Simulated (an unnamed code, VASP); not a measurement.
**SrCl2 in VASP and in the unnamed code**

File POSCAR:

```
SrCl2
1.0
    0.0000000000      3.4502486200      3.4502486200
    3.4502486200      0.0000000000      3.4502486200
    3.4502486200      3.4502486200      0.0000000000
Sr Cl
1 2
Direct
    0.0000000000      0.0000000000      0.0000000000
    0.2500000000      0.2500000000      0.2500000000
    0.7500000000      0.7500000000      0.7500000000
```

File INCAR.step1:

```
PREC = Accurate
ENCUT = 520
ISMEAR = -1
SIGMA = 0.02
LREAL = False
LASPH = True
NELM = 100
GGA = PE
ALGO = Normal
EDIFF = 1E-4
LWAVE = True
LCHARG = False
```

File INCAR.step2:

```
PREC = Accurate
ENCUT = 520
EDIFF = 1E-7
ISMEAR = -1
SIGMA = 0.02
LREAL = False
LASPH = True
NELM = 100
ALGO = Normal
ISIF = 2
LWAVE = False
LCHARG = False
METAGGA = R2SCAN
LMIXTAU = True
IBRION = 2
NSW = 50
EDIFFG = -0.01
ISTART = 1
```

File KPOINTS:

```
regular mesh
0
Gamma
  8 8 8
```

Input for the unnamed code:

```yaml
crystal:
  lattice:
    - [0.0, 3.45024862, 3.45024862]
    - [3.45024862, 0.0, 3.45024862]
    - [3.45024862, 3.45024862, 0.0]
  atoms:
    - { symbol: Sr, position: [0.0, 0.0, 0.0] }
    - { symbol: Cl, position: [0.25, 0.25, 0.25] }
    - { symbol: Cl, position: [0.75, 0.75, 0.75] }
  symmetry: { tolerance: 0.0003 }
hamiltonian:
  xc: r2scan
  pseudopotentials: { kind: paw, paw: { folder: soft_1 } }
basis:
  ecutwfc: 500
magnetization:
  spin_polarized: false
scf:
  occupations: { method: fermi_dirac, width: 0.02 }
kpoints:
  mp_grid: { grid: [8, 8, 8], shift: [0, 0, 0] }
  band_path:
    path:
      - [0.0, 0.0, 0.0]
      - [0.5, 0.0, 0.5]
      - [0.625, 0.25, 0.625]
      - [0.375, 0.375, 0.75]
      - [0.0, 0.0, 0.0]
      - [0.5, 0.5, 0.5]
      - [0.5, 0.25, 0.75]
      - [0.5, 0.0, 0.5]
    npoints: 10
output:
  forces: true
  stress: true
  eigenvalues: true
  write_potential: true
  elf: true
  volumetric_format: npy
  dos: { e_range: [-12, 8], de: 0.05 }
relax:
  max_steps: 30
```

Alike in both runs: task relaxation of the atoms; functional r2SCAN; k mesh 8 × 8 × 8; occupations fermi-dirac, width 0.02 eV; no spin polarisation.

```csv
,VASP,unnamed code
version,VASP 6.6.1,unnamed code
potentials or method,"VASP PAW PBE potentials, release 64 (Sr_sv, Cl)",PAW plane waves
plane-wave cutoff (eV),520,500
valence electrons in the cell,24,24
```

```tsv
	VASP	unnamed code	unnamed code less VASP
gap on the k mesh at the Fermi level, each at its own relaxed structure (eV)	5.97	5.97	+0.001
```

VASP's potentials were made for PBE, not for r2SCAN. The unnamed code's warnings: stress scf threshold loose.

Noted on VASP's run: the relaxation stopped at its first step, so nothing moved.

Time and hardware:

- unnamed code: 14 s of wall time on 2 threads of an Arm Neoverse N1, started by `dft run input.yaml --threads 2 --pin off --max-ram 5632MiB --backend cpu --events-out ev --progress --plain --runs-dir out`.

Each run was timed once on a shared host, so it is rough. The unnamed code's time covers its whole relaxation. The unnamed code was a development build.
